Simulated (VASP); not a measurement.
Here is a VASP 6.6.1 calculation.

INCAR

```
PREC     = Accurate       # precision mode
ENCUT    = 520            # plane-wave cutoff, eV
EDIFF    = 1E-6           # SCF threshold, eV
ISMEAR   = 1              # smearing method
SIGMA    = 0.1            # smearing width, eV
LREAL    = False          # projectors in reciprocal space
LASPH    = True           # aspherical terms in the spheres
NELM     = 120            # most SCF steps
ALGO     = Normal         # electronic algorithm
ISIF     = 2              # what is computed and relaxed
LWAVE    = False          # write WAVECAR
LCHARG   = False          # write CHGCAR
LDIPOL   = True         
IDIPOL   = 3            
DIPOL    = 0.5 0.5 0.713
GGA      = PE             # functional
NBANDS   = 26             # bands
GGA_COMPAT= False        
NELMDL   = -8
```

The input KPOINTS:

```
Automatic mesh
0
Gamma
  12 12 1
```

Contents of POSCAR:

```
CoSi2
1.0
    3.8968854994      0.0000000000      0.0000000000
   -1.9484427497      3.3748018381      0.0000000000
    0.0000000000      0.0000000000     26.1442494220
Si Co
4 2
Direct
    0.6666666667      0.3333333333      0.6320420797
    0.0000000000      1.0000000000      0.6822386642
    0.3333333333      0.6666666667      0.7428923319
    0.6666666667      0.3333333333      0.7931252373
    0.3333333333      0.6666666667      0.6546809579
    0.0000000000      1.0000000000      0.7704538637
```

Potentials or basis: VASP PAW PBE potentials, release 64 (Si, Co).

Launch:

```bash
$ cat potpaw_PBE.64/Si/POTCAR potpaw_PBE.64/Co/POTCAR > POTCAR
$ mpirun -np 1 vasp_std > vasp.out
```

Question: Predict the band gap on the k mesh.

Answer: Zero (bands 17 and 18 overlap by 2.08 eV).

Question: What does it give for the largest force?

Answer: 0.006 eV/Å.

Forces on the atoms (eV/Å):
```
Si   0.000  0.000  0.000
Si   0.000  0.000  0.000
Si   0.000  0.000  0.004
Si   0.000  0.000 -0.005
Co   0.000  0.000 -0.005
Co   0.000  0.000  0.006
```

Spin polarisation is off, so any magnetic state and its effect on volume and gap are missing.

Time and hardware: the PBE single point behind this (6 atoms in its input) took 6.1 min (wall time) on one MPI rank of Intel Xeon (Emerald Rapids). The host was shared with other jobs, which can slow a run.
